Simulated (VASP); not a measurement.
Runs of VASP 6.6.1 on NaMg6Ti. The structure is that of space group Amm2 (No. 38), or close to it. The cells are those of the table. 

```tsv
cell	gap on the mesh (eV)	pressure (GPa)	largest force (eV/Å)
a = 5.258, b = 6.535, c = 6.535 Å, angles 59.9, 90.0, 90.0°, 8 atoms	none	-4.5	0.22
a = 5.191, b = 6.452, c = 6.452 Å, angles 59.9, 90.0, 90.0°, 8 atoms	none	-3.6	0.19
a = 5.122, b = 6.366, c = 6.366 Å, angles 59.9, 90.0, 90.0°, 8 atoms	none	(b)	0.17
a = 5.087, b = 6.323, c = 6.323 Å, angles 59.9, 90.0, 90.0°, 8 atoms	none	-1.6	0.15
a = 5.225, b = 6.494, c = 6.494 Å, angles 59.9, 90.0, 90.0°, 8 atoms	none	(a)	0.21
a = 5.052, b = 6.279, c = 6.279 Å, angles 59.9, 90.0, 90.0°, 8 atoms	none	-0.8	0.13
a = 5.157, b = 6.409, c = 6.409 Å, angles 59.9, 90.0, 90.0°, 8 atoms	none	-3.1	0.18
```

Alike in all rows: task single point; level LDA; potentials or basis VASP PAW LDA potentials, release 64 (Ti_sv, Mg, Na_pv); no spin polarisation; k mesh 5 × 5 × 5; cutoff (eV) 520; smearing methfessel-paxton 0.1 eV.

Fill in the values left out.

(a) -4.1; (b) -2.3.

Caveats: the cell stands under tension (at least some runs).

A gap of «none» marks levels without a gap at the run's occupations.

Cost: 7 timed runs behind this (LDA single point; inputs of 8 atoms) took 81 s to 3.8 min of wall time each (median 2.5 min), on one MPI rank of Intel Xeon 6975P-C (Granite Rapids). Launch command: `mpirun -np 1 vasp_std > vasp.out`. The hosts were shared with other jobs, which can slow a run.
